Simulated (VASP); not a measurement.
Wanted: the native input for a VASP 6.6.1 run.

| Property | Result |
| --- | --- |
| Task | single point |
| Functional | PBE |
| Potentials or basis | VASP PAW PBE potentials, release 64 (Y_sv, Zr_sv, F) |
| Cutoff | 520 eV |
| k mesh | 4 × 4 × 6 |
| Occupations | gaussian, width 0.1 eV |
| Spin | collinear spin |
| Starting moments | [0.0, 1.0, 0.0, 0.0] μB |
| Dipole correction | no |
| Further INCAR settings | ALGO = Normal; EDIFF = 1e-07; NBANDS = 30 |

The structure of YZrF2 lies in POSCAR:

```
YZrF2
1.0
    4.5114657221      0.0000000000      0.0000000000
    0.0000000000      4.5114657221      0.0000000000
    0.0000000000      0.0000000000      3.3528982225
Y Zr F
1 1 2
Direct
    0.5000000000      0.5000000000      0.5000000000
    0.0000000000      0.0000000000      0.0000000000
    0.5000000000      0.0000000000      0.0000000000
    0.0000000000      0.5000000000      0.0000000000
```

The input as run:

INCAR

```
SYSTEM = YZrF2
PREC = Accurate
ENCUT = 520
EDIFF = 1E-7
ISMEAR = 0
SIGMA = 0.1
LREAL = .False.
LASPH = .True.
NELM = 150
ALGO = Normal
ISIF = 2
LWAVE = .False.
LCHARG = .False.
ISPIN = 2
MAGMOM = 0 1 0 0
LORBIT = 11
LMAXMIX = 4
GGA = PE
NBANDS = 30
```

KPOINTS

```
Automatic mesh
0
Gamma
  4 4 6
  0 0 0
```

Potentials or basis: VASP PAW PBE potentials, release 64 (Y_sv, Zr_sv, F).

Run with:

```console
$ cat potpaw_PBE.64/Y_sv/POTCAR potpaw_PBE.64/Zr_sv/POTCAR potpaw_PBE.64/F/POTCAR > POTCAR
$ mpirun -np 1 vasp_std > vasp.out
```

It gave:

* Pressure: 0.0 GPa
* Net moment: 0.00 μB per cell
* Valence electrons inside the program's atomic spheres: Y 9.37; Zr 9.72; F 6.08

It took 5.3 min on 1 thread of Intel Xeon 8259CL, with other jobs on the host, peak memory 0.27 GiB.
